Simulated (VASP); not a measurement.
Write the native input for VASP 6.6.1 that does the following.

- Task: single point
- Functional: PBE
- Potentials or basis: VASP PAW PBE potentials, release 64 (Pb_d, Si)
- Cutoff: 500 eV
- k mesh: 13 × 13 × 13
- Occupations: fermi-dirac, width 0.05 eV
- Spin: no spin polarisation
- Dipole correction: no
- Further INCAR settings: ALGO = Normal; EDIFF = 1e-06; NBANDS = 16

The structure of SiPb (rocksalt type) lies in POSCAR:

```
SiPb
1.0
    0.0000000000      2.6307066608      2.6307066608
    2.6307066608      0.0000000000      2.6307066608
    2.6307066608      2.6307066608      0.0000000000
Pb Si
1 1
Direct
    0.0000000000      0.0000000000      0.0000000000
    0.5000000000      0.5000000000      0.5000000000
```

One way to write it, as run:

INCAR

```
SYSTEM = SiPb
ALGO     = Normal         ! electronic algorithm
EDIFF    = 1E-6           ! SCF threshold, eV
ENCUT    = 500            ! plane-wave cutoff, eV
GGA      = PE             ! functional
GGA_COMPAT= .FALSE.      
ISIF     = 2              ! what is computed and relaxed
ISMEAR   = -1             ! smearing method
LASPH    = .TRUE.         ! aspherical terms in the spheres
LCHARG   = .FALSE.        ! write CHGCAR
LREAL    = .FALSE.        ! projectors in reciprocal space
LWAVE    = .FALSE.        ! write WAVECAR
NBANDS   = 16             ! bands
NELM     = 120            ! most SCF steps
PREC     = Accurate       ! precision mode
SIGMA    = 0.05           ! smearing width, eV
```

KPOINTS

```
k-points
0
G
  13 13 13
  0 0 0
```

Potentials or basis: VASP PAW PBE potentials, release 64 (Pb_d, Si).

Command:

```sh
$ cat potpaw_PBE.64/Pb_d/POTCAR potpaw_PBE.64/Si/POTCAR > POTCAR
$ mpirun -np 1 vasp_std > vasp.out
```

Results of the run:

| Property | Result |
| --- | --- |
| Pressure | 35.9 GPa |
| Band gap on the k mesh | zero (bands 9 and 10 overlap by 4.82 eV) |

Caveat: the cell stands under pressure; spin-orbit coupling is left out, which moves the levels of the heavy elements.

Run time: 39 s on 1 thread of Intel(R) Xeon(R) Processor (Emerald Rapids), with other jobs on the host, peak memory 0.19 GiB.
